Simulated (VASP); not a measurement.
# PaH2 (Fm-3m) in VASP: a series of runs

PaH2 is run at these levels: PBE+U; tasks: single point.

Program: VASP 6.6.1. These are calculated values, not measurements. Logs are shortened: lines on timing, memory, paths and dates and some standing lists are left out, and cuts for length are marked.

### 1 The cell of the first run

It takes space group Fm-3m (No. 225, cubic). The conventional cell has a = 5.380 Å, b = 5.380 Å, c = 5.380 Å, α = 90.00°, β = 90.00°, γ = 90.00°. Pa (site symmetry m-3m) has 8 H at 2.33 Å within 3.1 Å. Within 3.1 Å of H (site symmetry -43m) lie 4 Pa at 2.33 Å and 6 H at 2.69 Å.

### 2 Single point, PBE+U, collinear spin

The input, INCAR:

```
SYSTEM = PaH2
PREC = Accurate
ENCUT = 520
EDIFF = 1E-6
ISMEAR = 0
SIGMA = 0.05
LREAL = .FALSE.
LASPH = .TRUE.
NELM = 150
ALGO = Normal
ISIF = 2
LWAVE = .FALSE.
LCHARG = .TRUE.
ISPIN = 2
MAGMOM = 0.89 0 0
LORBIT = 11
LMAXMIX = 6
LDAU = .TRUE.
LDAUTYPE = 2
LDAUL = 3 -1
LDAUU = 3 0
LDAUJ = 0 0
LDAUPRINT = 1
GGA = PE
LELF = .TRUE.
LVHAR = .TRUE.
NBANDS = 18
```

The input, KPOINTS:

```
regular mesh
0
G
  10 10 10
  0 0 0
```

The input, POSCAR:

```
PaH2
1.0
    0.0000000000      2.6898589773      2.6898589773
    2.6898589773      0.0000000000      2.6898589773
    2.6898589773      2.6898589773      0.0000000000
Pa H
1 2
Direct
    0.0000000000      0.0000000000      0.0000000000
    0.2500000000      0.2500000000      0.2500000000
    0.7500000000      0.7500000000      0.7500000000
```

Potentials or basis: VASP PAW PBE potentials, release 64 (Pa, H).

Started as:

```sh
$ cat potpaw_PBE.64/Pa/POTCAR potpaw_PBE.64/H/POTCAR > POTCAR
$ mpirun -np 1 vasp_std > vasp.out
```

OUTCAR:

```text
SYSTEM = PaH2
   PREC = Accurate
   ENCUT = 520
   EDIFF = 1E-6
   ISMEAR = 0
   LREAL = .FALSE.
   LASPH = .TRUE.
   NELM = 150
   ISIF = 2
   ISPIN = 2
   LORBIT = 11
   GGA = PE

 ion  position               nearest neighbor table
   1  0.000  0.000  0.000-
   2  0.250  0.250  0.250-
   3  0.750  0.750  0.750-

  LATTYP: Found a face centered cubic cell.
 ALAT       =     5.3797179546

  Lattice vectors:

 A1 = (   0.0000000000,   2.6898589773,   2.6898589773)
 A2 = (   2.6898589773,   0.0000000000,   2.6898589773)
 A3 = (   2.6898589773,   2.6898589773,   0.0000000000)

Analysis of symmetry for initial positions (statically):
=====================================================================
 Subroutine PRICEL returns:
 Original cell was already a primitive cell.

 Routine SETGRP: Setting up the symmetry group for a
 face centered cubic supercell.

 Subroutine GETGRP returns: Found 48 space group operations
 (whereof 48 operations were pure point group operations)
 out of a pool of 48 trial point group operations.

The static configuration has the point symmetry O_h .

Analysis of symmetry for dynamics (positions and initial velocities):
=====================================================================
 Subroutine PRICEL returns:
 Original cell was already a primitive cell.

 Routine SETGRP: Setting up the symmetry group for a
 face centered cubic supercell.

 Subroutine GETGRP returns: Found 48 space group operations
 (whereof 48 operations were pure point group operations)
 out of a pool of 48 trial point group operations.

The dynamic configuration has the point symmetry O_h .
[... 190 lines left out ...]
  o =  0.0471  v = -0.0000  1.0000 -0.0000 -0.0000  0.0000  0.0000 -0.0000  0.0000  0.0000  0.0000  0.0000  0.0000  0.0000  0.0000      0.0000  0.0000  0.0000  0.0000  0.0000  0.0000  0.0000  0.0000  0.0000  0.0000  0.0000  0.0000  0.0000  0.0000
  o =  0.0474  v =  0.7905  0.0000  0.6123 -0.0119 -0.0016  0.0000  0.0021  0.0000  0.0000  0.0000  0.0000  0.0000  0.0000  0.0000      0.0000  0.0000  0.0000  0.0000  0.0000  0.0000  0.0000  0.0000  0.0000  0.0000  0.0000  0.0000  0.0000  0.0000
  o =  0.0474  v = -0.0097 -0.0000 -0.0075 -0.9796 -0.1227  0.0000  0.1584  0.0000  0.0000  0.0000  0.0000  0.0000  0.0000  0.0000      0.0000  0.0000  0.0000  0.0000  0.0000  0.0000  0.0000  0.0000  0.0000  0.0000  0.0000  0.0000  0.0000  0.0000
  o =  0.0474  v = -0.0002  0.0000 -0.0001  0.2004 -0.6000  0.0000  0.7745  0.0000  0.0000  0.0000  0.0000  0.0000  0.0000  0.0000      0.0000  0.0000  0.0000  0.0000  0.0000  0.0000  0.0000  0.0000  0.0000  0.0000  0.0000  0.0000  0.0000  0.0000
  o =  0.2413  v =  0.0000 -0.0000 -0.0000 -0.0000  0.7905  0.0146  0.6123  0.0000  0.0000  0.0000  0.0000  0.0000  0.0000  0.0000      0.0000  0.0000  0.0000  0.0000  0.0000  0.0000  0.0000  0.0000  0.0000  0.0000  0.0000  0.0000  0.0000  0.0000
  o =  0.2413  v =  0.6124 -0.0000 -0.7906 -0.0000 -0.0000  0.0000 -0.0000  0.0000  0.0000  0.0000  0.0000  0.0000  0.0000  0.0000      0.0000  0.0000  0.0000  0.0000  0.0000  0.0000  0.0000  0.0000  0.0000  0.0000  0.0000  0.0000  0.0000  0.0000
  o =  0.2413  v = -0.0000 -0.0000 -0.0000  0.0000 -0.0115  0.9999 -0.0089  0.0000  0.0000  0.0000  0.0000  0.0000  0.0000  0.0000      0.0000  0.0000  0.0000  0.0000  0.0000  0.0000  0.0000  0.0000  0.0000  0.0000  0.0000  0.0000  0.0000  0.0000

 number of electron      15.0000002 magnetization       1.2152665

 Free energy of the ion-electron system (eV)
  ---------------------------------------------------
  ext. energy  EPLUGINS =         0.00000000
  ---------------------------------------------------
  free energy    TOTEN  =       -15.26104650 eV

  energy without entropy =      -15.25233689  energy(sigma->0) =      -15.25669169

 E-fermi :   8.6841     XC(G=0): -10.7240

 val. band max:        8.6760031420   @ k =  -0.4000   0.2000   0.1000
 cond. band min:       8.6854783184   @ k =  -0.3000   0.3000   0.1000
 fundamental gap:      0.0094751763
 Fermi energy:         8.6840583029

 spin component 1

 k-point     1 :       0.0000    0.0000    0.0000
  band No.  band energies     occupation
      1     -34.6362      1.00000
      2     -10.3372      1.00000
      3     -10.3372      1.00000
      4     -10.3372      1.00000
      5       0.1696      1.00000
      6       4.8510      1.00000
[... 1001 lines left out ...]
     17      14.0033      0.00000
     18      17.2196      0.00000

 [... further k-points ...]

------------------------ aborting loop because EDIFF is reached ----------------------------------------

  FORCE on cell =-STRESS in cart. coord.  units (eV):
  Direction    XX          YY          ZZ          XY          YZ          ZX
  --------------------------------------------------------------------------------------
  -------------------------------------------------------------------------------------
  Total       -1.0291461     -1.0291461     -1.0291461      0.0000000     -0.0000000      0.0000000
  in kB      -42.3612792    -42.3612792    -42.3612792      0.0000000     -0.0000000      0.0000000
  external PRESSURE =     -42.3612792 kB  Pullay stress =       0.0000000 kB

 VOLUME and BASIS-vectors are now :
 -----------------------------------------------------------------------------
  energy-cutoff  :      520.00
  volume of cell :       38.92
      direct lattice vectors                 reciprocal lattice vectors
     0.000000000  2.689858977  2.689858977    -0.185883351  0.185883351  0.185883351
     2.689858977  0.000000000  2.689858977     0.185883351 -0.185883351  0.185883351
     2.689858977  2.689858977  0.000000000     0.185883351  0.185883351 -0.185883351

 POSITION                                       TOTAL-FORCE (eV/Angst)
 -----------------------------------------------------------------------------------
      0.00000      0.00000      0.00000        -0.000000      0.000000      0.000000
      1.34493      1.34493      1.34493        -0.000000     -0.000000     -0.000000
      4.03479      4.03479      4.03479         0.000000      0.000000      0.000000
 -----------------------------------------------------------------------------------
    total drift:                               -0.000000     -0.000000      0.000000

  FREE ENERGIE OF THE ION-ELECTRON SYSTEM (eV)
  ---------------------------------------------------
  free  energy   TOTEN  =       -15.2610464980 eV

  energy  without entropy=      -15.2523368888  energy(sigma->0) =      -15.25669169

 total charge

# of ion       s       p       d       f       tot
--------------------------------------------------
    1        2.148   5.922   1.260   1.078  10.408
    2        0.552   0.013   0.000   0.000   0.565
    3        0.552   0.013   0.000   0.000   0.565
--------------------------------------------------
tot          3.251   5.948   1.260   1.078  11.537

 magnetization (x)

# of ion       s       p       d       f       tot
--------------------------------------------------
    1        0.024   0.022   0.209   0.736   0.991
    2       -0.010   0.004   0.000   0.000  -0.006
    3       -0.010   0.004   0.000   0.000  -0.006
--------------------------------------------------
tot          0.004   0.031   0.209   0.736   0.980
```

stdout:

```text
POSCAR found type information on POSCAR PaH
 POSCAR found :  2 types and       3 ions
 scaLAPACK will be used
 LDA part: xc-table for (Slater+PW92), standard interpolation
 POSCAR, INCAR and KPOINTS ok, starting setup
 FFT: planning ... GRIDC
 FFT: planning ... GRID_SOFT
 FFT: planning ... GRID
 WAVECAR not read
 entering main loop
```

Wall time 3.4 min (1 thread of AMD EPYC 7R43 (Zen 3), shared host); peak memory 0.19 GiB.

Results:

```
Free energy                                           : -15.2610 eV
Pressure                                              : -4.2 GPa
Net moment                                            : 1.22 μB per cell
Site moments                                          : Pa +0.99; H -0.01 μB
Valence electrons inside the program's atomic spheres : Pa 10.41; H 0.56
```

Levels at points of the mesh, in eV from the Fermi level:
Spin up:
```tsv
k point	band 4	band 5	band 6	band 7	band 8	band 9	band 10	band 11	band 12	band 13
(0.00, 0.00, 0.00)	-19.02	-8.51	-3.83	-0.23	-0.23	-0.23	0.75	0.75	0.75	0.94
(0.50, 0.00, 0.00)	-19.18	-7.06	-3.42	-0.11	-0.11	0.06	0.06	0.30	0.97	1.50
(0.50, 0.50, 0.00)	-19.45	-6.48	-3.25	-3.21	0.13	0.13	0.15	1.42	1.42	1.42
```
Spin down:
| k point | band 5 | band 6 | band 7 | band 8 | band 9 | band 10 |
| --- | --- | --- | --- | --- | --- | --- |
| (0.00, 0.00, 0.00) | -8.22 | -3.74 | 0.30 | 0.30 | 0.30 | 1.12 |
| (0.50, 0.00, 0.00) | -6.80 | -3.28 | 0.34 | 0.34 | 0.62 | 1.37 |
| (0.50, 0.50, 0.00) | -6.25 | -3.10 | -2.87 | 1.48 | 1.48 | 1.60 |

Eigenvalues of the final occupation matrices:
```
    site  spin  trace                         eigenvalues
site 1 f     1   0.91  0.05 0.05 0.05 0.05 0.24 0.24 0.24
site 1 f     2   0.17  0.00 0.00 0.00 0.04 0.04 0.04 0.05
```

Caveat: the cell stands under tension; spin-orbit coupling is left out, which moves the levels of the heavy elements; the U is typed as a test and isn't derived for this compound.

### 3 Single point, PBE+U, collinear spin

This run uses another cell than the first one, of 13.15 Å³/atom.

Edit INCAR of step 2 so:

```diff
@@ -12,5 +12,5 @@
 LWAVE = .FALSE.
-LCHARG = .TRUE.
+LCHARG = .FALSE.
 ISPIN = 2
-MAGMOM = 0.89 0 0
+MAGMOM = 2 0 0
 LORBIT = 11
@@ -24,4 +24,2 @@
 GGA = PE
-LELF = .TRUE.
-LVHAR = .TRUE.
 NBANDS = 18
```

KPOINTS is that of step 2.

The input, POSCAR:

```
PaH2
1.0
    0.0000000000      2.7018049203      2.7018049203
    2.7018049203      0.0000000000      2.7018049203
    2.7018049203      2.7018049203      0.0000000000
Pa H
1 2
Direct
    0.0000000000      0.0000000000      0.0000000000
    0.2500000000      0.2500000000      0.2500000000
    0.7500000000      0.7500000000      0.7500000000
```

Potentials or basis: VASP PAW PBE potentials, release 64 (Pa, H).

Started as:

```sh
$ cat potpaw_PBE.64/Pa/POTCAR potpaw_PBE.64/H/POTCAR > POTCAR
$ mpirun -np 1 vasp_std > vasp.out
```

It took 3.3 min on 1 thread of AMD EPYC 7R43 (Zen 3), shared host; peak memory 0.18 GiB.

The run converged. Its results:

| Item | Value |
| --- | --- |
| Free energy | -15.2461 eV |
| Pressure | -5.2 GPa |
| Net moment | 1.25 μB per cell |
| Site moments | Pa +1.02; H -0.01 μB |
| Valence electrons inside the program's atomic spheres | Pa 10.39; H 0.56 |

Levels at points of the mesh, in eV from the Fermi level:
Spin up:
| k point | band 6 | band 7 | band 8 | band 9 | band 10 | band 11 |
| --- | --- | --- | --- | --- | --- | --- |
| (0.00, 0.00, 0.00) | -3.77 | -0.21 | -0.21 | -0.21 | 0.78 | 0.78 |
| (0.50, 0.00, 0.00) | -3.41 | -0.09 | -0.09 | 0.05 | 0.05 | 0.32 |
| (0.50, 0.50, 0.00) | -3.26 | -3.15 | 0.12 | 0.12 | 0.14 | 1.43 |
Spin down:
```csv
k point,band 5,band 6,band 7,band 8,band 9,band 10
"(0.00, 0.00, 0.00)",-8.16,-3.67,0.32,0.32,0.32,1.16
"(0.50, 0.00, 0.00)",-6.73,-3.28,0.36,0.36,0.65,1.41
"(0.50, 0.50, 0.00)",-6.17,-3.11,-2.81,1.51,1.51,1.63
```

Eigenvalues of the final occupation matrices:
| site | spin | trace | eigenvalues |
| --- | --- | --- | --- |
| site 1 f | 1 | 0.93 | 0.05 0.05 0.05 0.05 0.25 0.25 0.25 |
| site 1 f | 2 | 0.16 | 0.00 0.00 0.00 0.04 0.04 0.04 0.04 |

Caveat: the cell stands under tension; spin-orbit coupling is left out, which moves the levels of the heavy elements; the U is typed as a test and isn't derived for this compound.
